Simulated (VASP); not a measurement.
# Ru in VASP: single point with PBE+D3(BJ)

Aim: the single point of Ru with PBE+D3(BJ).

Program: VASP 6.6.1. These are calculated values, not measurements. Logs are shortened: lines on timing, memory, paths and dates and some standing lists are left out, and cuts for length are marked.

**1. The cell of the first run**

The cell holds a slab with vacuum, 4 atoms: a = 2.698 Å, b = 2.698 Å, c = 27.715 Å, α = 90.00°, β = 90.00°, γ = 120.00°.

**2. Single point, PBE+D3(BJ)**

INCAR reads:

```
SYSTEM = Ru
PREC = Accurate
ENCUT = 400
EDIFF = 1E-6
ISMEAR = 1
SIGMA = 0.1
LREAL = .FALSE.
LASPH = .TRUE.
NELM = 120
ALGO = Normal
ISIF = 2
LWAVE = .FALSE.
LCHARG = .FALSE.
LDIPOL = .TRUE.
IDIPOL = 3
DIPOL = 0.5 0.5 0.330
GGA = PE
IVDW = 12
NBANDS = 36
GGA_COMPAT = .FALSE.
NELMDL = -8
```

KPOINTS reads:

```
regular mesh
0
G
  15 15 1
  0 0 0
```

POSCAR reads:

```
Ru
1.0
    2.6983368822      0.0000000000      0.0000000000
   -1.3491684411      2.3368282879      0.0000000000
    0.0000000000      0.0000000000     27.7152574140
Ru
4
Direct
    0.3333333333      0.6666666667      0.2164872550
    0.6666666667      0.3333333333      0.2918931005
    0.3333333333      0.6666666667      0.3682457706
    0.6666666667      0.3333333333      0.4444523138
```

Potentials or basis: VASP PAW PBE potentials, release 64 (Ru_pv).

Started as:

```
$ cat potpaw_PBE.64/Ru_pv/POTCAR > POTCAR
$ mpirun -np 1 vasp_std > vasp.out
```

OUTCAR:

```text
SYSTEM = Ru
   PREC = Accurate
   ENCUT = 400
   EDIFF = 1E-6
   ISMEAR = 1
   LREAL = .FALSE.
   LASPH = .TRUE.
   NELM = 120
   ISIF = 2
   GGA = PE
   IVDW = 12
   NELMDL = -8
 IVDW          = 12

 ion  position               nearest neighbor table
   1  0.333  0.667  0.216-   2 2.61   2 2.61   2 2.61
   2  0.667  0.333  0.292-   1 2.61   1 2.61   1 2.61   3 2.63   3 2.63   3 2.63
   3  0.333  0.667  0.368-   4 2.62   4 2.62   4 2.62   2 2.63   2 2.63   2 2.63
   4  0.667  0.333  0.444-   3 2.62   3 2.62   3 2.62

  LATTYP: Found a hexagonal cell.
 ALAT       =     2.6983368822
 C/A-ratio  =    10.2712369226

  Lattice vectors:

 A1 = (   2.6983368822,   0.0000000000,   0.0000000000)
 A2 = (  -1.3491684411,   2.3368282879,   0.0000000000)
 A3 = (   0.0000000000,   0.0000000000,  27.7152574140)

Analysis of symmetry for initial positions (statically):
=====================================================================
 Subroutine PRICEL returns:
 Original cell was already a primitive cell.

 Routine SETGRP: Setting up the symmetry group for a
 hexagonal supercell.

 Subroutine GETGRP returns: Found  6 space group operations
 (whereof  6 operations were pure point group operations)
 out of a pool of 24 trial point group operations.

The static configuration has the point symmetry C_3v.

Analysis of symmetry for dynamics (positions and initial velocities):
=====================================================================
 Subroutine PRICEL returns:
 Original cell was already a primitive cell.

 Routine SETGRP: Setting up the symmetry group for a
 hexagonal supercell.

 Subroutine GETGRP returns: Found  6 space group operations
 (whereof  6 operations were pure point group operations)
 out of a pool of 24 trial point group operations.

The dynamic configuration has the point symmetry C_3v.

 Subroutine INISYM returns: Found  6 space group operations
 (whereof  6 operations are pure point group operations),
 and found     1 'primitive' translations

----------------------------------------------------------------------------------------

                                     Primitive cell

  volume of cell :     174.7599

  direct lattice vectors                    reciprocal lattice vectors
     2.698336882  0.000000000  0.000000000     0.370598648  0.213965229  0.000000000
    -1.349168441  2.336828288  0.000000000     0.000000000  0.427930458  0.000000000
     0.000000000  0.000000000 27.715257414     0.000000000  0.000000000  0.036081209
[... 96 lines left out ...]
   POTIM  = 0.5000    time-step for ionic-motion
   TEBEG  =    0.0;   TEEND  =   0.0 temperature during run
   PSTRESS=    0.0 pullay stress
   NELECT =      56.0000    total number of electrons
   NUPDOWN=      -1.0000    fix difference up-down
   EMIN   =  10.00;   EMAX   =-10.00  energy-range for DOS
   EFERMI =   0.00;   METHOD = LEGACY
   ISMEAR =     1;   SIGMA  =   0.10  broadening in eV -4-tet -1-fermi 0-gaus
   EFERMI_NEDOS =   21; number of points for ismear=-14 and -15
   IALGO  =     38    algorithm
   IMIX   =      4    mixing-type and parameters
     AMIX     =   0.40;   BMIX     =  1.00
     AMIX_MAG =   1.60;   BMIX_MAG =  1.00
  volume/ion in A,a.u.               =      43.69       294.83
  Fermi-wavevector in a.u.,A,eV,Ry     =   1.120272  2.117007 17.075444  1.255010
  Thomas-Fermi vector in A             =   2.256917
   LORBIT       =      0    0 simple, 1 ext, 2 COOP (PROOUT), +10 PAW based schemes
   GGA     = PE    functional components
   LHFCALC =     F    Hartree Fock is set to
   AEXX    =    0.0000 exact exchange contribution
   IVDW    =    12    specifies the selected vdW correction
   LEPSILON=     F    determine dielectric tensor
   LRPA    =     F    only Hartree local field effects (RPA)
 non-spin polarized calculation
 Methfessel and Paxton  Order N= 1 SIGMA  =   0.10
  energy-cutoff  :      400.00
  volume of cell :      174.76
 maximum number of plane-waves:      3243
 NGX is ok and might be reduce to    18

 dipolmoment           0.000000      0.000000     -0.000522 electrons x Angstroem

 number of electron      55.9999993 magnetization

 dipolmoment           0.000000      0.000000      0.000595 electrons x Angstroem

 Free energy of the ion-electron system (eV)
  ---------------------------------------------------
  ext. energy  EPLUGINS =         0.00000000
  ---------------------------------------------------
  free energy    TOTEN  =       -34.81772138 eV

  energy without entropy =      -34.81266294  energy(sigma->0) =      -34.81603524

 E-fermi :   0.5708     XC(G=0):  -5.1201

 val. band max:        0.5662285137   @ k =   0.4000   0.1333   0.0000
 cond. band min:       0.5710294073   @ k =   0.2000   0.0667   0.0000
 fundamental gap:      0.0048008936
 Fermi energy:         0.5707907520

 k-point     1 :       0.0000    0.0000    0.0000
  band No.  band energies     occupation
      1     -43.1123      2.00000
      2     -42.6350      2.00000
      3     -42.2772      2.00000
      4     -42.2772      2.00000
      5     -42.1818      2.00000
      6     -42.1818      2.00000
[... 925 lines left out ...]
     35       7.2969      0.00000
     36       7.4164      0.00000

 [... further k-points ...]

------------------------ aborting loop because EDIFF is reached ----------------------------------------

 vacuum level on the upper side and lower side of the slab       (xc-potential included)        -0.153        -0.168

 Edisp (eV)   -1.84907

 E8    (eV) :    -0.8762

  FORCE on cell =-STRESS in cart. coord.  units (eV):
  Direction    XX          YY          ZZ          XY          YZ          ZX
  --------------------------------------------------------------------------------------
  -------------------------------------------------------------------------------------
  Total      -3.22835    -3.22835    -0.82366     0.00000     0.00000     0.00000
  in kB     -29.59715   -29.59715    -7.55124     0.00000     0.00000     0.00000
  external pressure =      -22.25 kB  Pullay stress =        0.00 kB

 VOLUME and BASIS-vectors are now :
 -----------------------------------------------------------------------------
  energy-cutoff  :      400.00
  volume of cell :      174.76
      direct lattice vectors                 reciprocal lattice vectors
     2.698336882  0.000000000  0.000000000     0.370598648  0.213965229  0.000000000
    -1.349168441  2.336828288  0.000000000     0.000000000  0.427930458  0.000000000
     0.000000000  0.000000000 27.715257414     0.000000000  0.000000000  0.036081209

 POSITION                                       TOTAL-FORCE (eV/Angst)
 -----------------------------------------------------------------------------------
     -0.00000      1.55789      6.00000        -0.000000      0.000000      0.094939
      1.34917      0.77894      8.08989        -0.000000      0.000000     -0.271941
     -0.00000      1.55789     10.20603         0.000000     -0.000000      0.473197
      1.34917      0.77894     12.31811         0.000000     -0.000000     -0.296195
 -----------------------------------------------------------------------------------
    total drift:                               -0.000000      0.000000     -0.000221

  FREE ENERGIE OF THE ION-ELECTRON SYSTEM (eV)
  ---------------------------------------------------
  free  energy   TOTEN  =       -36.6667951954 eV

  energy  without entropy=      -36.6617367475  energy(sigma->0) =      -36.66510905

 vacuum level on the upper side and lower side of the slab         5.464         5.448
```

OSZICAR:

```text
N       E                     dE             d eps       ncg     rms          rms(c)
DAV:   1     0.427593301707E+03    0.42759E+03   -0.32340E+04  2664   0.117E+03
DAV:   2    -0.255833534306E+02   -0.45318E+03   -0.44052E+03  2176   0.374E+02
DAV:   3    -0.372066770267E+02   -0.11623E+02   -0.11050E+02  2272   0.587E+01
[... 22 lines left out ...]
DAV:  26    -0.348177027284E+02   -0.15123E-04   -0.68345E-07  1252   0.406E-03    0.105E-03
DAV:  27    -0.348177158046E+02   -0.13076E-04   -0.44866E-07  1232   0.229E-03    0.109E-03
DAV:  28    -0.348177199702E+02   -0.41656E-05   -0.12816E-07  1172   0.140E-03    0.538E-04
DAV:  29    -0.348177211104E+02   -0.11402E-05   -0.41860E-08  1128   0.622E-04    0.300E-04
DAV:  30    -0.348177213844E+02   -0.27403E-06   -0.26305E-08  1148   0.507E-04
   1 F= -.36666795E+02 E0= -.36665109E+02  d E =-.505845E-02
```

Run time: 3.5 min. Hardware: 1 thread of Intel Xeon (Emerald Rapids), shared host; peak memory 0.28 GiB.

What came out:

| Quantity | Value |
| --- | --- |
| Free energy | -36.6668 eV |
| Largest force | 0.473 eV/Å |
| Band gap on the k mesh | zero (bands 28 and 29 overlap by 2.38 eV) |
| Dispersion energy per atom | -0.462 eV |

Forces in eV/Å, atoms in the order of the input:
```
Ru   0.000  0.000  0.095
Ru   0.000  0.000 -0.272
Ru   0.000  0.000  0.473
Ru   0.000  0.000 -0.296
```
